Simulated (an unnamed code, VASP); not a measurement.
**Ca2SeO: VASP beside the unnamed code**

POSCAR

```
Ca2SeO
1.0
    3.8385972171      0.0000000000      0.0000000000
    0.0000000000      3.8385972171      0.0000000000
    0.0000000000      0.0000000000      5.4944501835
O Ca Se
1 2 1
Direct
    0.0000000000      0.0000000000      0.0000000000
    0.0000000000      0.0000000000      0.5000000000
    0.5000000000      0.5000000000      0.0000000000
    0.5000000000      0.5000000000      0.5000000000
```

Contents of INCAR.step1:

```
  PREC = Accurate
  ENCUT = 520
  ISMEAR = 0
  SIGMA = 0.01
  LREAL = False
  LASPH = True
  NELM = 80
  NBANDS = 24
  GGA = PE
  ALGO = Normal
  EDIFF = 1E-4
  LWAVE = True
  LCHARG = False
```

File INCAR.step2:

```
  PREC = Accurate
  ENCUT = 520
  EDIFF = 1E-6
  ISMEAR = 0
  SIGMA = 0.01
  LREAL = False
  LASPH = True
  NELM = 80
  ALGO = Normal
  ISIF = 2
  LWAVE = False
  LCHARG = False
  METAGGA = R2SCAN
  LMIXTAU = True
  NBANDS = 24
  ISTART = 1
```

The input KPOINTS:

```
regular mesh
0
Gamma
  6 6 6
```

Input for the unnamed code:

```yaml
crystal:
  lattice:
    - [3.8385972171, 0.0, 0.0]
    - [0.0, 3.8385972171, 0.0]
    - [0.0, 0.0, 5.4944501835]
  atoms:
    - { symbol: O, position: [0.0, 0.0, 0.0] }
    - { symbol: Ca, position: [0.0, 0.0, 0.5] }
    - { symbol: Se, position: [0.5, 0.5, 0.5] }
    - { symbol: Ca, position: [0.5, 0.5, 0.0] }
kpoints:
  mp_grid: { grid: [6, 6, 6] }
  band_path:
    path:
      - [0.0, 0.0, 0.0]
      - [0.0, 0.5, 0.0]
      - [0.5, 0.5, 0.0]
      - [0.0, 0.0, 0.5]
      - [0.0, 0.5, 0.5]
      - [0.5, 0.5, 0.5]
    npoints: 1
hamiltonian:
  xc: r2scan
scf:
  occupations: { method: fixed }
  n_extra_bands: 5
output:
  forces: true
  stress: true
  eigenvalues: true
  write_density: true
  write_potential: true
  elf: true
  volumetric_format: npy
```

Change from the starting cell: biaxial_xy strain -1.1%.

Alike in both runs: task single point; functional r2SCAN; k mesh 6 × 6 × 6; no spin polarisation.

|  | VASP | unnamed code |
| --- | --- | --- |
| version | VASP 6.6.1 | unnamed code |
| potentials or method | VASP PAW PBE potentials, release 64 (O, Ca_sv, Se) | plane waves, PAW |
| plane-wave cutoff (eV) | 520 | 500 |
| occupations | gaussian, width 0.01 eV | fixed |
| valence electrons in the cell | 32 | 42 |

The unnamed code gave:

* gap on the k mesh at the Fermi level (eV): 2.48
* pressure (GPa): 1.6

Q: What did VASP give for the same quantities?

A: gap on the k mesh at the Fermi level (eV): 2.48; pressure (GPa): 2.0.

VASP's potentials were made for PBE, not for r2SCAN. VASP's potentials hold 32 valence electrons a cell and the unnamed code's 42, so a difference there can come from the potentials and not from the codes.

How long it took:

|  | VASP | unnamed code |
| --- | --- | --- |
| wall time | not given | 8.2 s |
| run on | 1 core | 4 threads |
| processor | Intel Xeon Platinum 8259CL (Skylake/Cascade Lake) | Arm Neoverse N1 |
| launch command | `mpirun -np 1 vasp_std > vasp.out` | `dft run input.yaml --threads 4 --pin off --max-ram 3686MiB --backend cpu --events-out ev --progress --plain --runs-dir out` |

Each time is that of a single run on a shared host, so it is rough. A run may also have computed things that aren't shown. The unnamed code was a development build.
